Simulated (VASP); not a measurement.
# PbF2 (Immm) in VASP: a series of runs

PbF2 is run at these levels: r2SCAN; tasks: single point.

All numbers are computed with VASP 6.6.1; they aren't measurements. Logs are shortened: lines on timing, memory, paths and dates and some standing lists are left out, and cuts for length are marked.

**1. The cell of the first run**

It takes space group Immm (No. 71, orthorhombic). The conventional cell has a = 4.016 Å, b = 4.384 Å, c = 5.940 Å, α = 90.00°, β = 90.00°, γ = 90.00°. Pb (site symmetry mmm) has 8 F at 2.50 to 2.65 Å within 3.3 Å. Within 3.3 Å of F (site symmetry mm2) lie 4 Pb at 2.50 to 2.65 Å and 6 F at 2.97 Å.

**2. Single point, r2SCAN (strain +0.0875 x Voigt [0, 0, 0, 0, 1, 0])**

Input file POSCAR:

```
PbF2
1.0
    0.1299309375      2.9698500000      2.9698500000
    3.0997809375      0.0000000000      3.0997809375
    2.9698500000      2.9698500000      0.1299309375
Pb F
1 2
Direct
    0.0000000000      0.0000000000      0.0000000000
    0.2500000000      0.2500000000      0.2500000000
    0.7500000000      0.7500000000      0.7500000000
```

Input file INCAR.step1:

```
SYSTEM = PbF2
  PREC = Accurate
  ENCUT = 520
  ISMEAR = 0
  SIGMA = 0.05
  LREAL = .FALSE.
  LASPH = .TRUE.
  NELM = 80
  NBANDS = 21
  GGA = PE
  ALGO = Normal
  EDIFF = 1E-4
  LWAVE = .TRUE.
  LCHARG = .FALSE.
```

Input file INCAR.step2:

```
SYSTEM = PbF2
  PREC = Accurate
  ENCUT = 520
  EDIFF = 1E-7
  ISMEAR = 0
  SIGMA = 0.05
  LREAL = .FALSE.
  LASPH = .TRUE.
  NELM = 80
  ALGO = Normal
  ISIF = 2
  LWAVE = .FALSE.
  LCHARG = .FALSE.
  METAGGA = R2SCAN
  LMIXTAU = .TRUE.
  NBANDS = 21
  ISTART = 1
```

Input file KPOINTS:

```
regular mesh
0
G
  8 8 8
  0 0 0
```

Potentials or basis: VASP PAW PBE potentials, release 64 (Pb_d, F).

Launch:

```sh
> cat potpaw_PBE.64/Pb_d/POTCAR potpaw_PBE.64/F/POTCAR > POTCAR
> cp INCAR.step1 INCAR
> mpirun -np 1 vasp_std > vasp.out
> cp INCAR.step2 INCAR
> mpirun -np 1 vasp_std > vasp.out
```

OUTCAR:

```text
SYSTEM = PbF2
   PREC = Accurate
   ENCUT = 520
   EDIFF = 1E-7
   ISMEAR = 0
   LREAL = .FALSE.
   LASPH = .TRUE.
   NELM = 80
   ISIF = 2
   METAGGA = R2SCAN
   ISTART = 1

 ion  position               nearest neighbor table
   1  0.000  0.000  0.000-   3 2.50   2 2.50   2 2.50   3 2.50   2 2.65   3 2.65   3 2.65   2 2.65

   2  0.250  0.250  0.250-   1 2.50   1 2.50   1 2.65   1 2.65
   3  0.750  0.750  0.750-   1 2.50   1 2.50   1 2.65   1 2.65

  LATTYP: Found a body centered orthorhombic cell.
 ALAT       =     4.0162520542
 B/A-ratio  =     1.0915032680
 C/A-ratio  =     1.4789161437

  Lattice vectors:

 A1 = (   0.1299309375,  -2.9698500000,   2.9698500000)
 A2 = (  -0.1299309375,  -2.9698500000,  -2.9698500000)
 A3 = (   2.9698500000,   2.9698500000,   0.1299309375)

Analysis of symmetry for initial positions (statically):
=====================================================================
 Subroutine PRICEL returns:
 Original cell was already a primitive cell.

 Routine SETGRP: Setting up the symmetry group for a
 body centered orthorhombic supercell.

 Subroutine GETGRP returns: Found  8 space group operations
 (whereof  8 operations were pure point group operations)
 out of a pool of  8 trial point group operations.

The static configuration has the point symmetry D_2h.

Analysis of symmetry for dynamics (positions and initial velocities):
=====================================================================
 Subroutine PRICEL returns:
 Original cell was already a primitive cell.

 Routine SETGRP: Setting up the symmetry group for a
 body centered orthorhombic supercell.

 Subroutine GETGRP returns: Found  8 space group operations
 (whereof  8 operations were pure point group operations)
 out of a pool of  8 trial point group operations.

The dynamic configuration has the point symmetry D_2h.

 Subroutine INISYM returns: Found  8 space group operations
 (whereof  8 operations are pure point group operations),
 and found     1 'primitive' translations

----------------------------------------------------------------------------------------

                                     Primitive cell

  volume of cell :      52.2879

  direct lattice vectors                    reciprocal lattice vectors
     0.129930938  2.969850000  2.969850000    -0.176061356  0.168358671  0.176061356
     3.099780937  0.000000000  3.099780937     0.161301721 -0.168358671  0.161301721
     2.969850000  2.969850000  0.129930938     0.176061356  0.168358671 -0.176061356

  length of vectors
     4.202011434  4.383752242  4.202011434     0.300565873  0.283515666  0.300565873

  position of ions in fractional coordinates (direct lattice)
     0.000000000  0.000000000  0.000000000
     0.250000000  0.250000000  0.250000000
     0.750000000  0.750000000  0.750000000

  ion indices of the primitive-cell ions
   primitive index   ion index
                 1           1
                 2           2
                 3           3

----------------------------------------------------------------------------------------

 KPOINTS: regular mesh

Automatic generation of k-mesh.
 Grid dimensions read from file:
 generate k-points for:    8    8    8

 Generating k-lattice:

  Cartesian coordinates                     Fractional coordinates (reciprocal lattice)
    -0.022007669  0.021044834  0.022007669     0.125000000  0.000000000  0.000000000
     0.020162715 -0.021044834  0.020162715    -0.000000000  0.125000000 -0.000000000
     0.022007669  0.021044834 -0.022007669     0.000000000  0.000000000  0.125000000

  Length of vectors
     0.037570734  0.035439458  0.037570734

  Shift w.r.t. Gamma in fractional coordinates (k-lattice)
     0.000000000  0.000000000  0.000000000

 Subroutine IBZKPT returns following result:
 ===========================================

 Found     95 irreducible k-points:

 Following reciprocal coordinates:
            Coordinates               Weight
  0.000000  0.000000  0.000000      1.000000
  0.125000  0.000000 -0.000000      4.000000
  0.250000  0.000000 -0.000000      4.000000
  0.375000  0.000000 -0.000000      4.000000
  0.500000  0.000000 -0.000000      2.000000
  0.000000  0.125000  0.000000      4.000000
[... 16 lines left out ...]
  0.125000  0.375000 -0.000000      8.000000
  0.250000  0.375000 -0.000000      8.000000
 [... further k-points ...]
   k-points           NKPTS =     95   k-points in BZ     NKDIM =     95   number of bands    NBANDS=     21
   number of dos      NEDOS =    301   number of ions     NIONS =      3
   total plane-waves  NPLWV =  36864
   dimension x,y,z NGX =    32 NGY =   36 NGZ =   32
   dimension x,y,z NGXF=    64 NGYF=   72 NGZF=   64
   ions per type =               1   2
   NGX,Y,Z   is equivalent  to a cutoff of  12.66, 13.65, 12.66 a.u.
   NGXF,Y,Z  is equivalent  to a cutoff of  25.32, 27.30, 25.32 a.u.
 SYSTEM =  PbF2
   PREC   = accura    normal or accurate (medium, high low for compatibility)
   ISTART =      1    job   : 0-new  1-cont  2-samecut
   ICHARG =      0    charge: 1-file 2-atom 10-const
   ISPIN  =      1    spin polarized calculation?
   LNONCOLLINEAR =      F non collinear calculations
   LSORBIT =      F    spin-orbit coupling
   LASPH  =      T    aspherical Exc in radial PAW
   ENCUT  =  520.0 eV  38.22 Ry    6.18 a.u.   7.81  8.15  7.81*2*pi/ulx,y,z
   NELM   =     80;   NELMIN=  2; NELMDL=  0     # of ELM steps
   EDIFF  = 0.1E-06   stopping-criterion for ELM
   LREAL  =      F    real-space projection
   EDIFFG = 0.1E-05   stopping-criterion for IOM
   NSW    =      0    number of steps for IOM
   IBRION =     -1    ionic relax: 0-MD 1-quasi-New 2-CG
   NFREE  =      0    steps in history (QN), initial steepest desc. (CG)
   ISIF   =      2    stress and relaxation
   ISYM   =      2    0-nonsym 1-usesym 2-fastsym
   POTIM  = 0.5000    time-step for ionic-motion
   TEBEG  =    0.0;   TEEND  =   0.0 temperature during run
   PSTRESS=    0.0 pullay stress
   NELECT =      28.0000    total number of electrons
   NUPDOWN=      -1.0000    fix difference up-down
   EMIN   =  10.00;   EMAX   =-10.00  energy-range for DOS
   EFERMI =   0.00;   METHOD = LEGACY
   ISMEAR =     0;   SIGMA  =   0.05  broadening in eV -4-tet -1-fermi 0-gaus
   EFERMI_NEDOS =   21; number of points for ismear=-14 and -15
   IALGO  =     38    algorithm
   IMIX   =      4    mixing-type and parameters
     AMIX     =   0.40;   BMIX     =  1.00
     AMIX_MAG =   1.60;   BMIX_MAG =  1.00
  volume/ion in A,a.u.               =      17.43       117.62
  Fermi-wavevector in a.u.,A,eV,Ry     =   1.329414  2.512229 24.046153  1.767342
  Thomas-Fermi vector in A             =   2.458578
   LORBIT       =      0    0 simple, 1 ext, 2 COOP (PROOUT), +10 PAW based schemes
   METAGGA = R2SCAN    functional components
   LHFCALC =     F    Hartree Fock is set to
   AEXX    =    0.0000 exact exchange contribution
   IVDW    =     0    specifies the selected vdW correction
   LEPSILON=     F    determine dielectric tensor
   LRPA    =     F    only Hartree local field effects (RPA)
 non-spin polarized calculation
 Gauss-broadening in eV      SIGMA  =   0.05
  energy-cutoff  :      520.00
  volume of cell :       52.29
 maximum number of plane-waves:      1424
   NGX = 15   NGY = 17   NGZ = 15

 number of electron      27.9999990 magnetization

 Free energy of the ion-electron system (eV)
  ---------------------------------------------------
  ext. energy  EPLUGINS =         0.00000000
  ---------------------------------------------------
  free energy    TOTEN  =       -70.11944550 eV

  energy without entropy =      -70.11944550  energy(sigma->0) =      -70.11944550

 E-fermi :   1.8380     XC(G=0):  -9.9832

 val. band max:        1.5348602460   @ k =  -0.3750   0.0000   0.2500
 cond. band min:       6.3775570841   @ k =   0.5000   0.5000  -0.0000
 fundamental gap:      4.8426968382
 Fermi energy:         1.8380402318

 k-point     1 :       0.0000    0.0000    0.0000
  band No.  band energies     occupation
      1     -20.9153      2.00000
      2     -20.3357      2.00000
      3     -13.4091      2.00000
      4     -13.4026      2.00000
      5     -13.3890      2.00000
      6     -13.3508      2.00000
[... 13 lines left out ...]
     20      17.4410      0.00000
     21      19.1148      0.00000

 k-point     2 :       0.1250    0.0000   -0.0000
  band No.  band energies     occupation
      1     -20.8852      2.00000
      2     -20.3625      2.00000
      3     -13.4022      2.00000
      4     -13.3928      2.00000
      5     -13.3565      2.00000
      6     -13.3521      2.00000
[... 13 lines left out ...]
     20      16.9197      0.00000
     21      19.1682      0.00000

 k-point     3 :       0.2500    0.0000   -0.0000
  band No.  band energies     occupation
      1     -20.8069      2.00000
      2     -20.4308      2.00000
      3     -13.3923      2.00000
      4     -13.3852      2.00000
      5     -13.3486      2.00000
      6     -13.3319      2.00000
[... 13 lines left out ...]
     20      16.3569      0.00000
     21      17.9205      0.00000
[... 457 lines left out ...]
 k-point    23 :       0.1250    0.3750   -0.0000
  band No.  band energies     occupation
      1     -20.7464      2.00000
      2     -20.4871      2.00000
      3     -13.3755      2.00000
      4     -13.3684      2.00000
      5     -13.3443      2.00000
      6     -13.3269      2.00000
[... 13 lines left out ...]
     20      16.9525      0.00000
     21      17.9122      0.00000

 k-point    24 :       0.2500    0.3750   -0.0000
  band No.  band energies     occupation
      1     -20.7320      2.00000
      2     -20.4943      2.00000
      3     -13.3720      2.00000
      4     -13.3490      2.00000
      5     -13.3444      2.00000
      6     -13.3221      2.00000
[... 13 lines left out ...]
     20      17.8963      0.00000
     21      18.8374      0.00000

 [... further k-points ...]

------------------------ aborting loop because EDIFF is reached ----------------------------------------

  FORCE on cell =-STRESS in cart. coord.  units (eV):
  Direction    XX          YY          ZZ          XY          YZ          ZX
  --------------------------------------------------------------------------------------
  -------------------------------------------------------------------------------------
  Total       -0.0195922      0.0014472     -0.0195922      0.0000000      0.0000000     -0.9692058
  in kB       -0.6003342      0.0443455     -0.6003342      0.0000000      0.0000000    -29.6978575
  external PRESSURE =      -0.3854410 kB  Pullay stress =       0.0000000 kB

 VOLUME and BASIS-vectors are now :
 -----------------------------------------------------------------------------
  energy-cutoff  :      520.00
  volume of cell :       52.29
      direct lattice vectors                 reciprocal lattice vectors
     0.129930938  2.969850000  2.969850000    -0.176061356  0.168358671  0.176061356
     3.099780937  0.000000000  3.099780937     0.161301721 -0.168358671  0.161301721
     2.969850000  2.969850000  0.129930938     0.176061356  0.168358671 -0.176061356

 POSITION                                       TOTAL-FORCE (eV/Angst)
 -----------------------------------------------------------------------------------
      0.00000      0.00000      0.00000        -0.000000      0.000000      0.000000
      1.54989      1.48493      1.54989        -0.000000     -0.243311     -0.000000
      4.64967      4.45477      4.64967         0.000000      0.243311      0.000000
 -----------------------------------------------------------------------------------
    total drift:                                0.000000     -0.000000      0.000000

  FREE ENERGIE OF THE ION-ELECTRON SYSTEM (eV)
  ---------------------------------------------------
  free  energy   TOTEN  =       -70.1194455010 eV

  energy  without entropy=      -70.1194455010  energy(sigma->0) =      -70.11944550
```

Wall time 2.9 min (1 thread of Intel Xeon 6975P-C (Granite Rapids), shared host); peak memory 0.25 GiB.

What came out:

```
Free energy            : -70.1194 eV
Pressure               : 0.0 GPa
Largest force          : 0.243 eV/Å
Band gap on the k mesh : 4.84 eV (least direct gap 5.01 eV)
```

Forces on the atoms (eV/Å):
```
Pb   0.000  0.000  0.000
F    0.000 -0.243  0.000
F    0.000  0.243  0.000
```

Stress tensor (GPa, compression positive):
```
-0.06  0.00 -2.97
 0.00  0.00  0.00
-2.97  0.00 -0.06
```

Caveat: the cell differs from its parent crystal (strain +0.0875 x Voigt [0, 0, 0, 0, 1, 0]); the PAW data sets were made with another functional, which shifts forces and pressure a little; spin-orbit coupling is left out, which moves the levels of the heavy elements. A k mesh can miss the band edges.

**3. Single point, r2SCAN (strain +0.0625 x Voigt [0, 0, 0, 0, 1, 0])**

Input file POSCAR:

```
PbF2
1.0
    0.0928078125      2.9698500000      2.9698500000
    3.0626578125      0.0000000000      3.0626578125
    2.9698500000      2.9698500000      0.0928078125
Pb F
1 2
Direct
    0.0000000000      0.0000000000      0.0000000000
    0.2500000000      0.2500000000      0.2500000000
    0.7500000000      0.7500000000      0.7500000000
```

Input file INCAR.step1:

```
SYSTEM = PbF2
PREC     = Accurate       ! precision mode
ENCUT    = 520            ! plane-wave cutoff, eV
ISMEAR   = 0              ! smearing method
SIGMA    = 0.05           ! smearing width, eV
LREAL    = .FALSE.        ! projectors in reciprocal space
LASPH    = .TRUE.         ! aspherical terms in the spheres
NELM     = 80             ! most SCF steps
NBANDS   = 21             ! bands
GGA      = PE             ! functional
ALGO     = Normal         ! electronic algorithm
EDIFF    = 1E-4           ! SCF threshold, eV
LWAVE    = .TRUE.         ! write WAVECAR
LCHARG   = .FALSE.        ! write CHGCAR
```

Input file INCAR.step2:

```
SYSTEM = PbF2
PREC     = Accurate       ! precision mode
ENCUT    = 520            ! plane-wave cutoff, eV
EDIFF    = 1E-7           ! SCF threshold, eV
ISMEAR   = 0              ! smearing method
SIGMA    = 0.05           ! smearing width, eV
LREAL    = .FALSE.        ! projectors in reciprocal space
LASPH    = .TRUE.         ! aspherical terms in the spheres
NELM     = 80             ! most SCF steps
ALGO     = Normal         ! electronic algorithm
ISIF     = 2              ! what is computed and relaxed
LWAVE    = .FALSE.        ! write WAVECAR
LCHARG   = .FALSE.        ! write CHGCAR
METAGGA  = R2SCAN         ! meta-GGA
LMIXTAU  = .TRUE.       
NBANDS   = 21             ! bands
ISTART   = 1
```

Input file KPOINTS:

```
Automatic mesh
0
G
  8 8 8
  0 0 0
```

Potentials or basis: VASP PAW PBE potentials, release 64 (Pb_d, F).

Launch:

```sh
> cat potpaw_PBE.64/Pb_d/POTCAR potpaw_PBE.64/F/POTCAR > POTCAR
> cp INCAR.step1 INCAR
> mpirun -np 1 vasp_std > vasp.out
> cp INCAR.step2 INCAR
> mpirun -np 1 vasp_std > vasp.out
```

Run time: 2.2 min. Hardware: 1 thread of Intel Xeon 6975P-C (Granite Rapids), shared host; peak memory 0.25 GiB.

The run converged. Its results:

- Free energy: -70.1402 eV
- Pressure: -0.4 GPa
- Largest force: 0.170 eV/Å
- Band gap on the k mesh: 4.89 eV (least direct gap 5.04 eV)

Forces in eV/Å, atoms in the order of the input:
```
Pb   0.000  0.000  0.000
F    0.000 -0.170  0.000
F    0.000  0.170  0.000
```

Stress tensor (GPa, compression positive):
```
-0.42  0.00 -2.10
 0.00 -0.39  0.00
-2.10  0.00 -0.42
```

Levels at points of the mesh, in eV from the valence-band top:
```csv
k point,band 10,band 11,band 12,band 13,band 14,band 15,band 16,band 17,band 18,band 19
"(0.00, 0.00, 0.00)",-2.61,-2.60,-2.25,-2.15,-2.04,6.84,7.28,7.71,10.64,15.86
"(0.50, 0.00, 0.00)",-2.91,-2.79,-2.34,-2.33,-0.02,5.52,7.84,8.35,13.34,13.86
"(0.00, 0.50, 0.00)",-2.86,-2.76,-2.32,-2.31,-0.14,5.18,8.05,8.56,13.46,14.15
"(0.50, 0.50, 0.00)",-3.69,-1.76,-1.75,-1.74,-0.15,4.89,8.38,8.43,9.06,14.95
"(0.50, 0.00, 0.50)",-3.64,-1.77,-1.75,-1.71,-0.17,4.91,8.01,8.80,9.06,14.98
```

Caveat: the cell differs from its parent crystal (strain +0.0625 x Voigt [0, 0, 0, 0, 1, 0]); the PAW data sets were made with another functional, which shifts forces and pressure a little; spin-orbit coupling is left out, which moves the levels of the heavy elements. A k mesh can miss the band edges.
